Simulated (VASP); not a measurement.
# In in VASP: single point with PBE

Aim: the single point of In with PBE.

All numbers are computed with VASP 6.6.1; they aren't measurements. Logs are shortened: lines on timing, memory, paths and dates and some standing lists are left out, and cuts for length are marked.

## (1) The cell of the first run

The cell holds a sheet with vacuum, 2 atoms: a = 4.213 Å, b = 4.213 Å, c = 23.834 Å, α = 90.00°, β = 90.00°, γ = 96.34°.

The cell was generated, and may not be a known phase.

## (2) Single point, PBE

INCAR

```
SYSTEM = In
  ALGO = Normal
  DIPOL = 0.5 0.5 0.315
  EDIFF = 1E-6
  ENCUT = 400
  GGA = PE
  GGA_COMPAT = .False.
  IDIPOL = 3
  ISIF = 2
  ISMEAR = 0
  LASPH = .True.
  LCHARG = .False.
  LDIPOL = .True.
  LREAL = .False.
  LWAVE = .False.
  NBANDS = 20
  NELM = 120
  NELMDL = -8
  PREC = Accurate
  SIGMA = 0.1
```

KPOINTS

```
k-points
0
Gamma
  4 4 1
  0 0 0
```

POSCAR

```
In
1.0
    4.2075216019     -0.2225738956      0.0000000000
   -0.2436735779      4.2063523814      0.0000000000
    0.0000000000      0.0000000000     23.8342588000
In
2
Direct
    0.2500000000      0.7500000000      0.3100308521
    0.7500000000      0.2500000000      0.3193153393
```

Potentials or basis: VASP PAW PBE potentials, release 64 (In_d).

Command:

```
cat potpaw_PBE.64/In_d/POTCAR > POTCAR
mpirun -np 1 vasp_std > vasp.out
```

OUTCAR:

```text
SYSTEM = In
   EDIFF = 1E-6
   ENCUT = 400
   GGA = PE
   ISIF = 2
   ISMEAR = 0
   LASPH = .True.
   LREAL = .False.
   NELM = 120
   NELMDL = -8
   PREC = Accurate

 ion  position               nearest neighbor table
   1  0.250  0.750  0.310-   2 2.82   2 2.82   2 3.15   2 3.15
   2  0.750  0.250  0.319-   1 2.82   1 2.82   1 3.15   1 3.15

  LATTYP: Found a base centered orthorhombic cell.
 ALAT       =     5.6198382700
 B/A-ratio  =     1.1173299910
 C/A-ratio  =     4.2410933651

  Lattice vectors:

 A1 = (   4.2075216019,  -0.2225738956,   0.0000000000)
 A2 = (  -0.2436735779,   4.2063523814,   0.0000000000)
 A3 = (   0.0000000000,   0.0000000000,  23.8342588000)

Analysis of symmetry for initial positions (statically):
=====================================================================
 Subroutine PRICEL returns:
 Original cell was already a primitive cell.

 Routine SETGRP: Setting up the symmetry group for a
 base centered orthorhombic supercell.

 Subroutine GETGRP returns: Found  8 space group operations
 (whereof  2 operations were pure point group operations)
 out of a pool of  8 trial point group operations.

The static configuration has the point symmetry C_1h.
 The point group associated with its full space group is D_2h.

Analysis of symmetry for dynamics (positions and initial velocities):
=====================================================================
 Subroutine PRICEL returns:
 Original cell was already a primitive cell.

 Routine SETGRP: Setting up the symmetry group for a
 base centered orthorhombic supercell.

 Subroutine GETGRP returns: Found  8 space group operations
 (whereof  2 operations were pure point group operations)
 out of a pool of  8 trial point group operations.

The dynamic configuration has the point symmetry C_1h.
 The point group associated with its full space group is D_2h.

 Subroutine INISYM returns: Found  8 space group operations
 (whereof  2 operations are pure point group operations),
 and found     1 'primitive' translations

----------------------------------------------------------------------------------------

                                     Primitive cell

  volume of cell :     420.5336

  direct lattice vectors                    reciprocal lattice vectors
     4.207521602 -0.222573896  0.000000000     0.238400168  0.013810498  0.000000000
[... 68 lines left out ...]
   EDIFF  = 0.1E-05   stopping-criterion for ELM
   LREAL  =      F    real-space projection
   EDIFFG = 0.1E-04   stopping-criterion for IOM
   NSW    =      0    number of steps for IOM
   IBRION =     -1    ionic relax: 0-MD 1-quasi-New 2-CG
   NFREE  =      0    steps in history (QN), initial steepest desc. (CG)
   ISIF   =      2    stress and relaxation
   ISYM   =      2    0-nonsym 1-usesym 2-fastsym
   POTIM  = 0.5000    time-step for ionic-motion
   TEBEG  =    0.0;   TEEND  =   0.0 temperature during run
   PSTRESS=    0.0 pullay stress
   NELECT =      26.0000    total number of electrons
   NUPDOWN=      -1.0000    fix difference up-down
   EMIN   =  10.00;   EMAX   =-10.00  energy-range for DOS
   EFERMI =   0.00;   METHOD = LEGACY
   ISMEAR =     0;   SIGMA  =   0.10  broadening in eV -4-tet -1-fermi 0-gaus
   EFERMI_NEDOS =   21; number of points for ismear=-14 and -15
   IALGO  =     38    algorithm
   IMIX   =      4    mixing-type and parameters
     AMIX     =   0.40;   BMIX     =  1.00
     AMIX_MAG =   1.60;   BMIX_MAG =  1.00
  volume/ion in A,a.u.               =     210.27      1418.95
  Fermi-wavevector in a.u.,A,eV,Ry     =   0.647340  1.223295  5.701507  0.419049
  Thomas-Fermi vector in A             =   1.715616
   LORBIT       =      0    0 simple, 1 ext, 2 COOP (PROOUT), +10 PAW based schemes
   GGA     = PE    functional components
   LHFCALC =     F    Hartree Fock is set to
   AEXX    =    0.0000 exact exchange contribution
   IVDW    =     0    specifies the selected vdW correction
   LEPSILON=     F    determine dielectric tensor
   LRPA    =     F    only Hartree local field effects (RPA)
 non-spin polarized calculation
 Gauss-broadening in eV      SIGMA  =   0.10
  energy-cutoff  :      400.00
  volume of cell :      420.53
 maximum number of plane-waves:      7665
   NGX = 13   NGY = 13   NGZ = 77

 dipolmoment           0.000000      0.000000     -0.000000 electrons x Angstroem

 number of electron      26.0000026 magnetization

 dipolmoment           0.000000      0.000000      0.000002 electrons x Angstroem

 Free energy of the ion-electron system (eV)
  ---------------------------------------------------
  ext. energy  EPLUGINS =         0.00000000
  ---------------------------------------------------
  free energy    TOTEN  =        -4.18106667 eV

  energy without entropy =       -4.17976921  energy(sigma->0) =       -4.18041794

 E-fermi :  -2.6138     XC(G=0):  -1.9570

 val. band max:       -2.7686988153   @ k =  -0.2500   0.2500   0.0000
 cond. band min:      -2.4570131334   @ k =   0.2500   0.2500   0.0000
 fundamental gap:      0.3116856819
 Fermi energy:        -2.6138144048

 k-point     1 :       0.0000    0.0000    0.0000
  band No.  band energies     occupation
      1     -17.8657      2.00000
      2     -17.5192      2.00000
      3     -17.4316      2.00000
      4     -17.4174      2.00000
      5     -17.2368      2.00000
      6     -17.1223      2.00000
[... 150 lines left out ...]
     19       4.1932      0.00000
     20       4.2545      0.00000

------------------------ aborting loop because EDIFF is reached ----------------------------------------

 vacuum level on the upper side and lower side of the slab       (xc-potential included)        -0.007        -0.007

  FORCE on cell =-STRESS in cart. coord.  units (eV):
  Direction    XX          YY          ZZ          XY          YZ          ZX
  --------------------------------------------------------------------------------------
  -------------------------------------------------------------------------------------
  Total       -0.0140083     -0.0134524     -0.0258725      0.0554206      0.0000000     -0.0000000
  in kB       -0.0533699     -0.0512519     -0.0985707      0.2111450      0.0000000     -0.0000000
  external PRESSURE =      -0.0677308 kB  Pullay stress =       0.0000000 kB

 VOLUME and BASIS-vectors are now :
 -----------------------------------------------------------------------------
  energy-cutoff  :      400.00
  volume of cell :      420.53
      direct lattice vectors                 reciprocal lattice vectors
     4.207521602 -0.222573896  0.000000000     0.238400168  0.013810498  0.000000000
    -0.243673578  4.206352381  0.000000000     0.012614648  0.238466435  0.000000000
     0.000000000  0.000000000 23.834258800     0.000000000  0.000000000  0.041956413

 POSITION                                       TOTAL-FORCE (eV/Angst)
 -----------------------------------------------------------------------------------
      0.86913      3.09912      7.38936         0.000000      0.000000     -0.015433
      3.09472      0.88466      7.61064        -0.000000     -0.000000      0.015433
 -----------------------------------------------------------------------------------
    total drift:                               -0.000000     -0.000000     -0.000487

  FREE ENERGIE OF THE ION-ELECTRON SYSTEM (eV)
  ---------------------------------------------------
  free  energy   TOTEN  =        -4.1810666696 eV

  energy  without entropy=       -4.1797692095  energy(sigma->0) =       -4.18041794

 vacuum level on the upper side and lower side of the slab         1.459         1.459
```

Wall time 84 s (1 thread of Intel Xeon 8481C, shared host); peak memory 0.34 GiB.

Results:

* Free energy: -4.1811 eV
* Largest force: 0.015 eV/Å
* Band gap on the k mesh: zero (bands 13 and 14 overlap by 3.29 eV)

Forces on the atoms (eV/Å):
```
In   0.000  0.000 -0.015
In   0.000  0.000  0.015
```

Levels at points of the mesh, in eV from the Fermi level:
```tsv
k point	band 9	band 10	band 11	band 12	band 13	band 14	band 15	band 16	band 17	band 18
(0.00, 0.00, 0.00)	-14.27	-14.02	-7.72	-1.23	0.20	1.01	1.40	3.05	3.88	4.15
(0.50, 0.00, 0.00)	-14.54	-14.54	-5.52	-5.52	1.11	1.11	3.22	3.22	5.17	5.17
(0.50, 0.50, 0.00)	-14.39	-14.25	-4.46	-2.75	-2.35	-2.18	1.66	2.88	4.67	5.43
```

Caveat: the k points lie up to 0.38 Å⁻¹ apart, too coarse for converged energies and pressures of a metal; spin-orbit coupling is left out, which moves the levels of the heavy elements.

The gap in the log of VASP goes by the Fermi energy; the results here count the filled bands.